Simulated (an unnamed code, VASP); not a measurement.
## Two plane-wave programs on Be

```
Be
1.0
    -1.26342    1.26342    1.26342
     1.26342   -1.26342    1.26342
     1.26342    1.26342   -1.26342
Be
1
Direct
  0.00000 0.00000 0.00000
```

Alike in both runs: task single point; functional r2SCAN; k mesh 14 × 14 × 14; occupations gaussian, width 0.0164 eV; no spin polarisation.

|  | VASP | unnamed code |
| --- | --- | --- |
| version | VASP 6.6.1 | unnamed code |
| potentials or method | VASP PAW PBE potentials, release 64 (Be) | PAW plane waves |
| plane-wave cutoff (eV) | 660 | 500 |
| valence electrons in the cell | 2 | 2 |

|  | VASP | unnamed code | unnamed code less VASP |
| --- | --- | --- | --- |
| pressure (GPa) | -3.8 | -3.9 | -0.15 |

VASP's potentials were made for PBE, not for r2SCAN. The functional is the same, so the differences come from potentials, cutoffs and numerics.
